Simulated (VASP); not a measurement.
# CrB2 (P6/mmm) in VASP: notebook, part 2 of 2

VASP 6.6.1. The steps go on from the part before.

**3. Vibrations by perturbation theory, LDA**

File INCAR:

```
SYSTEM = CrB2
PREC     = Accurate       ! precision mode
ENCUT    = 520            ! plane-wave cutoff, eV
EDIFF    = 1E-8           ! SCF threshold, eV
ISMEAR   = -1             ! smearing method
SIGMA    = 0.15           ! smearing width, eV
LREAL    = .False.        ! projectors in reciprocal space
LASPH    = .True.         ! aspherical terms in the spheres
NELM     = 100            ! most SCF steps
ALGO     = Normal         ! electronic algorithm
ISIF     = 2              ! what is computed and relaxed
LWAVE    = .False.        ! write WAVECAR
LCHARG   = .True.         ! write CHGCAR
GGA      = CA             ! functional
NBANDS   = 16             ! bands
IBRION   = 8              ! ionic algorithm
NSW      = 1              ! ionic steps
```

File KPOINTS:

```
Automatic mesh
0
Gamma
  18 18 14
  0 0 0
```

File POSCAR:

```
CrB2
1.0
    2.9461135843      0.0000000000      0.0000000000
   -1.4730567922      2.5514092064      0.0000000000
    0.0000000000      0.0000000000      2.8630350367
Cr B
1 2
Direct
    0.0000000000      0.0000000000      0.0000000000
    0.3333333333      0.6666666667      0.5000000000
    0.6666666667      0.3333333333      0.5000000000
```

Potentials or basis: VASP PAW LDA potentials, release 64 (Cr_pv, B).

The run is started by

```console
> cat potpaw_LDA.64/Cr_pv/POTCAR potpaw_LDA.64/B/POTCAR > POTCAR
> mpirun -np 1 vasp_std > vasp.out
```

OUTCAR:

```text
SYSTEM = CrB2
   PREC = Accurate
   ENCUT = 520
   EDIFF = 1E-8
   ISMEAR = -1
   LREAL = .False.
   LASPH = .True.
   NELM = 100
   ISIF = 2
   GGA = CA
   IBRION = 8
   NSW = 1

 ion  position               nearest neighbor table
   1  0.000  0.000  0.000-   2 2.22   3 2.22   2 2.22   3 2.22   2 2.22   2 2.22   3 2.22   3 2.22
                             3 2.22   3 2.22   2 2.22   2 2.22
   2  0.333  0.667  0.500-   3 1.70   3 1.70   3 1.70   1 2.22   1 2.22   1 2.22   1 2.22   1 2.22
                             1 2.22
   3  0.667  0.333  0.500-   2 1.70   2 1.70   2 1.70   1 2.22   1 2.22   1 2.22   1 2.22   1 2.22
                             1 2.22

  LATTYP: Found a hexagonal cell.
 ALAT       =     2.9461135843
 C/A-ratio  =     0.9718006298

  Lattice vectors:

 A1 = (   2.9461135843,   0.0000000000,   0.0000000000)
 A2 = (  -1.4730567922,   2.5514092064,   0.0000000000)
 A3 = (   0.0000000000,   0.0000000000,   2.8630350367)

Analysis of symmetry for initial positions (statically):
=====================================================================
 Subroutine PRICEL returns:
 Original cell was already a primitive cell.

 Routine SETGRP: Setting up the symmetry group for a
 hexagonal supercell.

 Subroutine GETGRP returns: Found 24 space group operations
 (whereof 24 operations were pure point group operations)
 out of a pool of 24 trial point group operations.

The static configuration has the point symmetry D_6h.
[... 662 lines left out ...]

[... ionic steps 2 to 3 ...]

--------------------------------------- Ionic step        4  -------------------------------------------

------------------------ aborting loop because EDIFF is reached ----------------------------------------
[... 11 lines left out ...]
[... ionic steps 8 to 8 ...]

--------------------------------------- Ionic step        9  -------------------------------------------

 Free energy of the ion-electron system (eV)
  ---------------------------------------------------
  ---------------------------------------------------
  free energy    TOTEN  =        -0.04363036 eV

  energy without entropy =       -0.04363030

------------------------ aborting loop because EDIFF is reached ----------------------------------------

 INTERNAL STRAIN TENSOR  FOR ION    2  DIRECTION 3   (eV/Angst):
 -----------------------------------------------------------------------------
     0.00871  0.00000 -0.00000
    -0.00000  0.00871  0.00000
    -0.00000 -0.00000 -0.02909

 INTERNAL STRAIN TENSOR FOR ION    3 for displacements in x,y,z  (eV/Angst):
          X           Y           Z          XY          YZ          ZX
  --------------------------------------------------------------------------------
  x    -0.00000     0.00000    -0.00000     5.96578     0.00000     0.00000
  y     5.96578    -5.96578     0.00000     0.00000     0.00000     0.00000
  z     0.00000     0.00000     0.00000     0.00000     0.00000    -0.00000

 SECOND DERIVATIVES (NOT SYMMETRIZED)
 ------------------------------------
               1X          1Y          1Z          2X          2Y          2Z          3X          3Y          3Z
  1X   -11.037454    0.000000    0.000000    5.518727   -0.000000    0.000000    5.518727   -0.000000    0.000000
  1Y     0.000000  -11.037454    0.000000   -0.000000    5.518727    0.000000   -0.000000    5.518727    0.000000
  1Z    -0.000000    0.000000  -11.545385    0.000000    0.000000    5.772692    0.000000    0.000000    5.772692
  2X     5.497734   -0.000000    0.000000  -20.675254    0.000000    0.000000   15.177520   -0.000000    0.000000
  2Y    -0.000000    5.497734    0.000000    0.000000  -20.675254    0.000000   -0.000000   15.177520    0.000000
  2Z     0.000000   -0.000000    5.785817   -0.000000   -0.000000   -9.037000   -0.000000   -0.000000    3.251182
  3X     5.497734   -0.000000    0.000000   15.177520   -0.000000    0.000000  -20.675254    0.000000    0.000000
  3Y    -0.000000    5.497734    0.000000   -0.000000   15.177520    0.000000    0.000000  -20.675254    0.000000
  3Z     0.000000   -0.000000    5.785817   -0.000000   -0.000000    3.251182   -0.000000   -0.000000   -9.037000

 Eigenvectors and eigenvalues of the dynamical matrix
 ----------------------------------------------------

   1 f  =   28.469456 THz   178.878869 2PiTHz  949.638838 cm-1   117.740157 meV
             X         Y         Z           dx          dy          dz
      0.000000  0.000000  0.000000    -0.000000   -0.000000   -0.000000
     -0.000000  1.700939  1.431518    -0.633911    0.313299   -0.000000
      1.473057  0.850470  1.431518     0.633911   -0.313299    0.000000
[... 43 lines left out ...]
   9 f/i=    0.011529 THz     0.072437 2PiTHz    0.384558 cm-1     0.047679 meV
             X         Y         Z           dx          dy          dz
      0.000000  0.000000  0.000000    -0.838114    0.055392    0.000000
     -0.000000  1.700939  1.431518    -0.382894    0.025306    0.000000
      1.473057  0.850470  1.431518    -0.382894    0.025306    0.000000

--------------------------------------------------------------------------------------------------------

 ELASTIC MODULI CONTR FROM IONIC RELAXATION (kBar)
 Direction    XX          YY          ZZ          XY          YZ          ZX
 --------------------------------------------------------------------------------
 XX        -147.8071    147.8071     -0.0000      0.0000      0.0000     -0.0000
 YY         147.8071   -147.8071     -0.0000      0.0000      0.0000      0.0000
 ZZ          -0.0000     -0.0000     -0.0000      0.0000      0.0000     -0.0000
 XY           0.0000      0.0000      0.0000   -147.8071      0.0000      0.0000
 YZ           0.0000      0.0000      0.0000      0.0000      0.0000      0.0000
 ZX          -0.0000      0.0000     -0.0000      0.0000      0.0000     -0.0000
 --------------------------------------------------------------------------------
```

OSZICAR:

```text
N       E                     dE             d eps       ncg     rms          rms(c)
DAV:   1     0.117281495194E+03    0.11728E+03   -0.96966E+03  9480   0.124E+03
DAV:   2    -0.288085142549E+02   -0.14609E+03   -0.14005E+03 10016   0.331E+02
DAV:   3    -0.330722854894E+02   -0.42638E+01   -0.41907E+01 12520   0.601E+01
[... 78 lines left out ...]
RMM:   9    -0.436303877546E-01   -0.97554E-06   -0.19405E-08 27076   0.488E-04    0.272E-05
RMM:  10    -0.436303605486E-01    0.27206E-07   -0.22423E-09 26960   0.122E-04    0.915E-06
RMM:  11    -0.436303343321E-01    0.26216E-07    0.40960E-10 27476   0.340E-05    0.362E-06
RMM:  12    -0.436303516720E-01   -0.17340E-07   -0.13970E-10 27150   0.939E-06    0.574E-07
RMM:  13    -0.436303556632E-01   -0.39912E-08   -0.11652E-10 24759   0.323E-06    0.295E-07
 Linear response finished
```

stdout:

```text
POSCAR found type information on POSCAR CrB
 POSCAR found :  2 types and       3 ions
 scaLAPACK will be used
 LDA part: xc-table for (Slater(with rela. corr.)+CA(PZ))
 , standard interpolation
 POSCAR, INCAR and KPOINTS ok, starting setup
 FFT: planning ... GRIDC
 FFT: planning ... GRID_SOFT
 FFT: planning ... GRID
 WAVECAR not read
 entering main loop
 Linear response reoptimize wavefunctions to high precision
 Linear response DOF=           4
 Linear response progress:
 first order change of Fermi-energy  -0.22578E-02
 force on displaced ion       1 direction 1 : -11.037   0.000   0.000
 Linear response progress:
 first order change of Fermi-energy   0.18791E-02
 force on displaced ion       1 direction 3 :  -0.000   0.000 -11.545
 Linear response progress:
 first order change of Fermi-energy   0.38195E-04
 force on displaced ion       2 direction 1 : -20.675  -0.005   0.000
 Linear response progress:
 first order change of Fermi-energy   0.16856E-03
 force on displaced ion       2 direction 3 :  -0.000   0.000  -9.037
 Linear response finished
```

It took 7 min on 1 thread of Intel Xeon 6975P-C (Granite Rapids), shared host; peak memory 1.1 GiB.

What came out:

| Quantity | Value |
| --- | --- |
| Highest phonon frequency at Γ | 950 cm⁻¹ |

Phonon frequencies in cm⁻¹ (negative: imaginary):
```csv
q point,frequencies
"(0.000, 0.000, 0.000)",0 0 0 443 443 454 556 950 950
```

Caveat: the run has no spin polarisation.
